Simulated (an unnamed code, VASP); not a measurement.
# Al2B3P5 in VASP and in the unnamed code

INCAR

```
SYSTEM = Al2B3P5
ALGO = Normal ; EDIFF = 1E-6
ENCUT = 520 ; GGA = PE
ISIF = 2 ; ISMEAR = 0
LASPH = .TRUE. ; LCHARG = .FALSE.
LREAL = .FALSE. ; LWAVE = .FALSE.
NBANDS = 31 ; NELM = 80
PREC = Accurate ; SIGMA = 0.1
```

KPOINTS

```
k-points
0
G
  8 8 8
  0 0 0
```

File POSCAR:

```
Al2B3P5
1.0
   -1.7613700300      1.7613700300     12.4547669400
    1.7613700300     -1.7613700300     12.4547669400
    1.7613700300      1.7613700300    -12.4547669400
Al B P
2 3 5
Direct
    0.4000000000      0.4000000000      0.0000000000
    0.6000000000      0.6000000000      0.0000000000
    0.0000000000      0.0000000000      0.0000000000
    0.8000000000      0.8000000000      0.0000000000
    0.2000000000      0.2000000000      0.0000000000
    0.3500000000      0.8500000000      0.5000000000
    0.7500000000      0.2500000000      0.5000000000
    0.1500000000      0.6500000000      0.5000000000
    0.5500000000      0.0500000000      0.5000000000
    0.9500000000      0.4500000000      0.5000000000
```

Input for the unnamed code:

```yaml
crystal:
  lattice:
    - [-1.76137003, 1.76137003, 12.45476694]
    - [1.76137003, -1.76137003, 12.45476694]
    - [1.76137003, 1.76137003, -12.45476694]
  atoms:
    - { symbol: Al, position: [0.4, 0.4, 0.0] }
    - { symbol: Al, position: [0.6, 0.6, 0.0] }
    - { symbol: B, position: [0.0, 0.0, 0.0] }
    - { symbol: B, position: [0.8, 0.8, 0.0] }
    - { symbol: B, position: [0.2, 0.2, 0.0] }
    - { symbol: P, position: [0.35, 0.85, 0.5] }
    - { symbol: P, position: [0.75, 0.25, 0.5] }
    - { symbol: P, position: [0.15, 0.65, 0.5] }
    - { symbol: P, position: [0.55, 0.05, 0.5] }
    - { symbol: P, position: [0.95, 0.45, 0.5] }
basis:
  ecutwfc: 420
kpoints:
  mp_grid: { grid: [8, 8, 8] }
hamiltonian:
  xc: pbe
scf:
  occupations: { method: gaussian, width: 0.1 }
  lower_state_search: "off"
output:
  forces: true
  stress: true
  eigenvalues: true
```

Alike in both runs: task single point; functional PBE; k mesh 8 × 8 × 8; occupations gaussian, width 0.1 eV; no spin polarisation.

```csv
,VASP,unnamed code
version,VASP 6.6.1,unnamed code
potentials or method,"VASP PAW PBE potentials, release 64 (Al, B, P)","scalar-relativistic, plane waves, PAW"
plane-wave cutoff (eV),520,420
valence electrons in the cell,40,40
```

The unnamed code gave:

- gap on the k mesh at the Fermi level (eV): 1.12
- least direct gap on the mesh (eV): 1.30
- pressure (GPa): 3.9
- traceless stress, the component that is largest in VASP (GPa): -0.80
- rms of the force components (eV/Å): 1.729

Which values does VASP return?

gap on the k mesh at the Fermi level (eV): 1.12; least direct gap on the mesh (eV): 1.30; pressure (GPa): 3.8; traceless stress, the component that is largest in VASP (GPa): -0.80; rms of the force components (eV/Å): 1.726.

Atom by atom the forces differ by 0.003 eV/Å (rms over components).

Run times:

- unnamed code: 8.8 s of wall time on 4 threads of an Arm Neoverse V1, started by `dft run input.yaml --threads 4 --pin off --max-ram 8192MiB --backend cpu --events-out ev --progress --plain --runs-dir out`.

Each time is that of a single run on a shared host, so it is rough. A run may also have computed things that aren't shown. The unnamed code was a development build. These times show the scale of the cost.
